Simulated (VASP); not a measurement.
# Si2W (I4/mmm) in VASP: a series of runs, part 2 of 2

VASP 6.6.1.

## Step 3: Electric field gradients, PBEsol (zz strain of +2 %)

Contents of INCAR:

```
ALGO = Normal ; EDIFF = 1E-8
ENCUT = 400 ; GGA = PS
GGA_COMPAT = F ; ISIF = 2
ISMEAR = -1 ; LASPH = T
LCHARG = F ; LEFG = T
LREAL = F ; LWAVE = F
NBANDS = 18 ; NELM = 120
PREC = Accurate ; SIGMA = 0.03
```

Contents of KPOINTS:

```
k-points
0
Gamma
  18 18 18
```

Contents of POSCAR:

```
Si2W
1.0
   -1.6060000000      1.6060000000      4.0188000000
    1.6060000000     -1.6060000000      4.0188000000
    1.6060000000      1.6060000000     -4.0188000000
Si W
2 1
Direct
    0.3330000000      0.3330000000      0.0000000000
    0.6670000000      0.6670000000      0.0000000000
    0.0000000000      0.0000000000      0.0000000000
```

Potentials or basis: VASP PAW PBE potentials, release 64 (Si, W_sv).

The run is started by

```console
$ cat potpaw_PBE.64/Si/POTCAR potpaw_PBE.64/W_sv/POTCAR > POTCAR
$ mpirun -np 1 vasp_std > vasp.out
```

OUTCAR:

```text
EDIFF = 1E-8
   ENCUT = 400
   GGA = PS
   ISIF = 2
   ISMEAR = -1
   LASPH = T
   LREAL = F
   NELM = 120
   PREC = Accurate

 ion  position               nearest neighbor table
   1  0.333  0.333  0.000-   2 2.63   2 2.63   2 2.63   2 2.63   3 2.64   3 2.64   3 2.64   3 2.64
                             3 2.68   2 2.68
   2  0.667  0.667  0.000-   1 2.63   1 2.63   1 2.63   1 2.63   3 2.64   3 2.64   3 2.64   3 2.64
                             3 2.68   1 2.68
   3  0.000  0.000  0.000-   2 2.64   2 2.64   2 2.64   1 2.64   2 2.64   1 2.64   1 2.64   1 2.64
                             1 2.68   2 2.68

  LATTYP: Found a body centered tetragonal cell.
 ALAT       =     3.2120000000
 C/A-ratio  =     2.5023661270

  Lattice vectors:

 A1 = (  -1.6060000000,   1.6060000000,   4.0188000000)
 A2 = (   1.6060000000,  -1.6060000000,   4.0188000000)
 A3 = (   1.6060000000,   1.6060000000,  -4.0188000000)

Analysis of symmetry for initial positions (statically):
=====================================================================
 Subroutine PRICEL returns:
 Original cell was already a primitive cell.

 Routine SETGRP: Setting up the symmetry group for a
 body centered tetragonal supercell.

 Subroutine GETGRP returns: Found 16 space group operations
 (whereof 16 operations were pure point group operations)
 out of a pool of 16 trial point group operations.

The static configuration has the point symmetry D_4h.

Analysis of symmetry for dynamics (positions and initial velocities):
=====================================================================
 Subroutine PRICEL returns:
 Original cell was already a primitive cell.

 Routine SETGRP: Setting up the symmetry group for a
 body centered tetragonal supercell.

 Subroutine GETGRP returns: Found 16 space group operations
 (whereof 16 operations were pure point group operations)
 out of a pool of 16 trial point group operations.

The dynamic configuration has the point symmetry D_4h.

 Subroutine INISYM returns: Found 16 space group operations
 (whereof 16 operations are pure point group operations),
 and found     1 'primitive' translations

----------------------------------------------------------------------------------------

                                     Primitive cell

  volume of cell :      41.4617

  direct lattice vectors                    reciprocal lattice vectors
    -1.606000000  1.606000000  4.018800000     0.000000000  0.311332503  0.124415248
     1.606000000 -1.606000000  4.018800000     0.311332503  0.000000000  0.124415248
     1.606000000  1.606000000 -4.018800000     0.311332503  0.311332503  0.000000000

  length of vectors
     4.616191660  4.616191660  4.616191660     0.335271653  0.335271653  0.440290648

  position of ions in fractional coordinates (direct lattice)
     0.333000000  0.333000000  0.000000000
     0.667000000  0.667000000  0.000000000
     0.000000000  0.000000000  0.000000000

  ion indices of the primitive-cell ions
   primitive index   ion index
                 1           1
                 2           2
                 3           3

[... 83 lines left out ...]
   NUPDOWN=      -1.0000    fix difference up-down
   EMIN   =  10.00;   EMAX   =-10.00  energy-range for DOS
   EFERMI =   0.00;   METHOD = LEGACY
   ISMEAR =    -1;   SIGMA  =   0.03  broadening in eV -4-tet -1-fermi 0-gaus
   EFERMI_NEDOS =   21; number of points for ismear=-14 and -15
   IALGO  =     38    algorithm
   IMIX   =      4    mixing-type and parameters
     AMIX     =   0.40;   BMIX     =  1.00
     AMIX_MAG =   1.60;   BMIX_MAG =  1.00
  volume/ion in A,a.u.               =      13.82        93.27
  Fermi-wavevector in a.u.,A,eV,Ry     =   1.325358  2.504564 23.899641  1.756574
  Thomas-Fermi vector in A             =   2.454825
   LORBIT       =      0    0 simple, 1 ext, 2 COOP (PROOUT), +10 PAW based schemes
   GGA     = PS    functional components
   LHFCALC =     F    Hartree Fock is set to
   AEXX    =    0.0000 exact exchange contribution
   IVDW    =     0    specifies the selected vdW correction
   LEPSILON=     F    determine dielectric tensor
   LRPA    =     F    only Hartree local field effects (RPA)
 non-spin polarized calculation
  energy-cutoff  :      400.00
  volume of cell :       41.46
 maximum number of plane-waves:       777
   NGX = 15   NGY = 15   NGZ = 15

 number of electron      21.9999998 magnetization

 Free energy of the ion-electron system (eV)
  ---------------------------------------------------
  ext. energy  EPLUGINS =         0.00000000
  ---------------------------------------------------
  free energy    TOTEN  =       -26.58019685 eV

  energy without entropy =      -26.57920159  energy(sigma->0) =      -26.57969922

 E-fermi :  11.5508     XC(G=0): -12.4916

 val. band max:       11.5481872792   @ k =   0.1111   0.0000  -0.0000
 cond. band min:      11.5541637982   @ k =  -0.2222  -0.3333   0.2222
 fundamental gap:      0.0059765190
 Fermi energy:        11.5507573306

 k-point     1 :       0.0000    0.0000    0.0000
  band No.  band energies     occupation
      1     -62.3507      2.00000
      2     -26.6178      2.00000
      3     -26.5518      2.00000
      4     -26.5518      2.00000
      5      -2.3737      2.00000
      6       4.7866      2.00000
[... 481 lines left out ...]
      5      -1.4767      2.00000
      6       4.8835      2.00000
[... 10 lines left out ...]
     17      17.7942      0.00000
     18      19.6704      0.00000

 [... further k-points ...]

------------------------ aborting loop because EDIFF is reached ----------------------------------------

  FORCE on cell =-STRESS in cart. coord.  units (eV):
  Direction    XX          YY          ZZ          XY          YZ          ZX
  --------------------------------------------------------------------------------------
  -------------------------------------------------------------------------------------
  Total       -1.0801228     -1.0801228     -3.7926267      0.0000000      0.0000000     -0.0000000
  in kB      -41.7384416    -41.7384416   -146.5558673      0.0000000      0.0000000     -0.0000000
  external PRESSURE =     -76.6775835 kB  Pullay stress =       0.0000000 kB

 VOLUME and BASIS-vectors are now :
 -----------------------------------------------------------------------------
  energy-cutoff  :      400.00
  volume of cell :       41.46
      direct lattice vectors                 reciprocal lattice vectors
    -1.606000000  1.606000000  4.018800000     0.000000000  0.311332503  0.124415248
     1.606000000 -1.606000000  4.018800000     0.311332503  0.000000000  0.124415248
     1.606000000  1.606000000 -4.018800000     0.311332503  0.311332503  0.000000000

 POSITION                                       TOTAL-FORCE (eV/Angst)
 -----------------------------------------------------------------------------------
      0.00000      0.00000      2.67652        -0.000000     -0.000000      0.316468
      0.00000      0.00000      5.36108         0.000000      0.000000     -0.316468
      0.00000      0.00000      0.00000        -0.000000     -0.000000     -0.000000
 -----------------------------------------------------------------------------------
    total drift:                               -0.000000      0.000000     -0.000000

  FREE ENERGIE OF THE ION-ELECTRON SYSTEM (eV)
  ---------------------------------------------------
  free  energy   TOTEN  =       -26.5801968528 eV

  energy  without entropy=      -26.5792015881  energy(sigma->0) =      -26.57969922

 Electric field gradients (V/A^2)
---------------------------------------------------------------------
 ion       V_xx      V_yy      V_zz      V_xy      V_xz      V_yz
---------------------------------------------------------------------
   1       2.697     2.697    -5.395     0.000     0.000     0.000
   2       2.697     2.697    -5.395     0.000     0.000     0.000
   3      38.252    38.252   -76.505     0.002     0.001     0.001
---------------------------------------------------------------------

 Electric field gradients after diagonalization (V/A^2)
 (convention: |V_zz| > |V_xx| > |V_yy|)
----------------------------------------------------------------------
 ion       V_xx      V_yy      V_zz     asymmetry (V_yy - V_xx)/ V_zz
----------------------------------------------------------------------
   1       2.697     2.697    -5.395       0.000
   2       2.697     2.697    -5.395       0.000
   3      38.254    38.251   -76.505       0.000
----------------------------------------------------------------------

           NMR quadrupolar parameters

 Cq : quadrupolar parameter    Cq=e*Q*V_zz/h
 eta: asymmetry parameters     (V_yy - V_xx)/ V_zz
 Q  : nuclear electric quadrupole moment in mb (millibarn)
----------------------------------------------------------------------
 ion       Cq(MHz)       eta       Q (mb)
----------------------------------------------------------------------
   1      -0.013       0.000       1.000
   2      -0.013       0.000       1.000
   3      -0.185       0.000       1.000
----------------------------------------------------------------------
```

It took 9.7 min on 1 thread of Oxide Virtual Turin-like, shared host; peak memory 0.32 GiB.

Results:

```yaml
Free_energy: -26.5802 eV
Pressure: -7.7 GPa
Largest_force: 0.316 eV/Å
Band_gap_on_the_k_mesh: zero (bands 11 and 12 overlap by 1.42 eV)
Largest_electric_field_gradient_by_atom: Si -5.4; W -76.5 V/Å²
```

Forces on the atoms (eV/Å):
```
Si   0.000  0.000  0.316
Si   0.000  0.000 -0.316
W    0.000  0.000  0.000
```

Levels at points of the mesh, in eV from the Fermi level:
```tsv
k point	band 9	band 10	band 11	band 12	band 13	band 14
(0.00, 0.00, 0.00)	-2.72	-2.72	0.75	2.67	2.92	3.27
(0.50, 0.00, 0.00)	-2.80	-2.56	-0.38	2.71	2.81	3.66
(0.50, 0.50, 0.00)	-4.95	-3.35	-1.67	2.37	2.96	3.01
(0.50, 0.50, 0.50)	-0.73	-0.73	-0.54	-0.54	0.89	3.89
```

Electric field gradients, principal values (V/Å²):
| atom | least | middle | greatest (by size) |
| --- | --- | --- | --- |
| 1 Si | 2.697 | 2.697 | -5.395 |
| 2 Si | 2.697 | 2.697 | -5.395 |
| 3 W | 38.251 | 38.254 | -76.505 |

Caveat: the cell differs from its parent crystal (zz strain of +2 %); the stress differs along the axes, from -15 to -4 GPa; without QUAD_EFG the Cq values of the log hold for a quadrupole moment of 1 mb, not for the nuclei; the PAW data sets were made with another functional, which shifts forces and pressure a little; spin-orbit coupling is left out, which moves the levels of the heavy elements.

## Step 4: Electric field gradients, PBEsol (zz strain of +2 %)

Contents of INCAR:

```
SYSTEM = Si2W
ALGO = Normal ; EDIFF = 1E-8
ENCUT = 400 ; GGA = PS
GGA_COMPAT = .FALSE. ; ISIF = 2
ISMEAR = -1 ; LASPH = .TRUE.
LCHARG = .FALSE. ; LEFG = .TRUE.
LREAL = .FALSE. ; LWAVE = .FALSE.
NBANDS = 18 ; NELM = 120
PREC = Accurate ; SIGMA = 0.03
```

Contents of KPOINTS:

```
k-points
0
G
  18 18 18
  0 0 0
```

POSCAR is that of step 3.

Potentials or basis: VASP PAW PBE potentials, release 64 (Si, W_sv).

The run is started by

```console
$ cat potpaw_PBE.64/Si/POTCAR potpaw_PBE.64/W_sv/POTCAR > POTCAR
$ mpirun -np 1 vasp_std > vasp.out
```

OUTCAR:

```text
SYSTEM = Si2W
   EDIFF = 1E-8
   ENCUT = 400
   GGA = PS
   ISIF = 2
   ISMEAR = -1
   LASPH = .TRUE.
   LREAL = .FALSE.
   NELM = 120
   PREC = Accurate

 ion  position               nearest neighbor table
   1  0.333  0.333  0.000-   2 2.63   2 2.63   2 2.63   2 2.63   3 2.64   3 2.64   3 2.64   3 2.64
                             3 2.68   2 2.68
   2  0.667  0.667  0.000-   1 2.63   1 2.63   1 2.63   1 2.63   3 2.64   3 2.64   3 2.64   3 2.64
                             3 2.68   1 2.68
   3  0.000  0.000  0.000-   2 2.64   2 2.64   2 2.64   1 2.64   2 2.64   1 2.64   1 2.64   1 2.64
[... 732 lines left out ...]

 Electric field gradients (V/A^2)
---------------------------------------------------------------------
 ion       V_xx      V_yy      V_zz      V_xy      V_xz      V_yz
---------------------------------------------------------------------
   1       2.697     2.697    -5.395     0.000     0.000     0.000
   2       2.697     2.697    -5.395     0.000     0.000     0.000
   3      38.252    38.252   -76.505     0.002     0.001     0.001
---------------------------------------------------------------------

 Electric field gradients after diagonalization (V/A^2)
 (convention: |V_zz| > |V_xx| > |V_yy|)
----------------------------------------------------------------------
 ion       V_xx      V_yy      V_zz     asymmetry (V_yy - V_xx)/ V_zz
----------------------------------------------------------------------
   1       2.697     2.697    -5.395       0.000
   2       2.697     2.697    -5.395       0.000
   3      38.254    38.251   -76.505       0.000
----------------------------------------------------------------------

           NMR quadrupolar parameters

 Cq : quadrupolar parameter    Cq=e*Q*V_zz/h
 eta: asymmetry parameters     (V_yy - V_xx)/ V_zz
 Q  : nuclear electric quadrupole moment in mb (millibarn)
----------------------------------------------------------------------
 ion       Cq(MHz)       eta       Q (mb)
----------------------------------------------------------------------
   1      -0.013       0.000       1.000
   2      -0.013       0.000       1.000
   3      -0.185       0.000       1.000
----------------------------------------------------------------------
```

It took 9 min on 1 thread of Oxide Virtual Turin-like, shared host; peak memory 0.32 GiB.

What came out:

| Item | Value |
| --- | --- |
| Free energy | -26.5802 eV |
| Pressure | -7.7 GPa |
| Largest force | 0.316 eV/Å |
| Band gap on the k mesh | zero (bands 11 and 12 overlap by 1.42 eV) |
| Largest electric field gradient by atom | Si -5.4; W -76.5 V/Å² |

Forces on the atoms (eV/Å):
```
Si   0.000  0.000  0.316
Si   0.000  0.000 -0.316
W    0.000  0.000  0.000
```

Stress tensor (GPa, compression positive):
```
 -4.17   0.00   0.00
  0.00  -4.17   0.00
  0.00   0.00 -14.66
```

Electric field gradients, principal values (V/Å²):
| atom | least | middle | greatest (by size) |
| --- | --- | --- | --- |
| 1 Si | 2.697 | 2.697 | -5.395 |
| 2 Si | 2.697 | 2.697 | -5.395 |
| 3 W | 38.251 | 38.254 | -76.505 |

Caveat: the cell differs from its parent crystal (zz strain of +2 %); the stress differs along the axes, from -15 to -4 GPa; without QUAD_EFG the Cq values of the log hold for a quadrupole moment of 1 mb, not for the nuclei; the PAW data sets were made with another functional, which shifts forces and pressure a little; spin-orbit coupling is left out, which moves the levels of the heavy elements.

The gap in the log of VASP goes by the Fermi energy; the results here count the filled bands.